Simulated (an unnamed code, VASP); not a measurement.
# Fe2Ge in VASP and in the unnamed code

```xyz
6
Lattice="4.1329 0.0000 0.0000 -2.0664 3.5792 0.0000 0.0000 0.0000 5.0088" Properties=species:S:1:pos:R:3 pbc="T T T"
Fe    0.0000    0.0000    0.0000
Fe    0.0000    0.0000    2.5044
Fe    2.0664    1.1931    3.7566
Fe    0.0000    2.3861    1.2522
Ge    2.0664    1.1931    1.2522
Ge    0.0000    2.3861    3.7566
```

Alike in both runs: task single point; functional PBEsol; k mesh 6 × 6 × 4; occupations gaussian, width 0.1 eV; collinear spin.

```csv
,VASP,unnamed code
version,VASP 6.6.1,unnamed code
potentials or method,"VASP PAW PBE potentials, release 64 (Fe, Ge_d)","scalar-relativistic, plane waves, PAW"
plane-wave cutoff (eV),600,420
valence electrons in the cell,60,92
```

The unnamed code gave:

- gap on the k mesh at the Fermi level (eV): none
- pressure (GPa): -8.0
- traceless stress, the component that is largest in VASP (GPa): 0.26
- net moment per atom (μB): 1.34
- size of the moment on the site where the two differ most (μB): 1.61

Task: What did VASP give for the same quantities?

Result: gap on the k mesh at the Fermi level (eV): none; pressure (GPa): -7.8; traceless stress, the component that is largest in VASP (GPa): 0.16; net moment per atom (μB): 1.34; size of the moment on the site where the two differ most (μB): 1.64.

VASP's potentials were made for PBE, not for PBEsol. Site moments also hang on the region over which each program counts them. A gap of «none» marks a metal or a gap that the smearing closes. VASP's potentials hold 60 valence electrons a cell and the unnamed code's 92, so a difference there can come from the potentials and not from the codes.

Time and hardware:

- unnamed code: 39 s of wall time on 2 threads of an AMD EPYC (Zen 3), started by `dft run input.yaml --threads 2 --pin off --max-ram 5120MiB --backend cpu --events-out ev --progress --plain --runs-dir out`.

Each run was timed once on a shared host, so it is rough. A run may also have computed things that aren't shown. The unnamed code was a development build. These times show the scale of the cost.
